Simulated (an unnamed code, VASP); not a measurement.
Two plane-wave programs on Hg2S

```
Hg S
1.0
     4.69912    0.00000    0.00000
    -2.34956    4.06956    0.00000
     0.00000    0.00000    3.74631
Hg S
2 1
Direct
  0.33333 0.66667 0.50000
  0.66667 0.33333 0.50000
  0.00000 0.00000 0.00000
```

Alike in both runs: functional r2SCAN; k mesh 6 × 6 × 4; occupations gaussian, width 0.1 eV; no spin polarisation.

The unnamed code relaxed the structure, and its values are those at the end. VASP's run is a single point on that final structure, the one shown.

|  | VASP | unnamed code |
| --- | --- | --- |
| version | VASP 6.6.1 | unnamed code |
| potentials or method | VASP PAW PBE potentials, release 64 (Hg, S) | scalar-relativistic, plane waves, PAW |
| plane-wave cutoff (eV) | 520 | 500 |
| valence electrons in the cell | 30 | 46 |

The unnamed code gave:

```
gap on the k mesh at the Fermi level (eV) : none
pressure (GPa)                            : 0.1
```

Q: What did VASP give for the same quantities?

A: gap on the k mesh at the Fermi level (eV): none; pressure (GPa): 0.7.

VASP's potentials were made for PBE, not for r2SCAN. A gap of «none» marks a metal or a gap that the smearing closes. The functional is the same, so the differences come from potentials, cutoffs and numerics. VASP's potentials hold 30 valence electrons a cell and the unnamed code's 46, so a difference there can come from the potentials and not from the codes.

The k mesh is coarse, so the values compare programs but aren't converged. Neither program's run includes spin-orbit coupling.

Time and hardware:

|  | unnamed code | VASP |
| --- | --- | --- |
| wall time | 58 s | not given |
| run on | 1 thread | 1 core |
| processor | Arm Neoverse V1 | Intel Xeon 6975P-C (Granite Rapids) |
| launch command | `dft run input.yaml --threads 1 --pin off --max-ram 2560MiB --backend cpu --events-out ev --progress --plain --runs-dir out` | `mpirun -np 1 vasp_std > vasp.out` |

Each run was timed once on a shared host, so it is rough. The unnamed code's time covers its whole relaxation, of 7 steps. The unnamed code was a development build. These times show the scale of the cost.
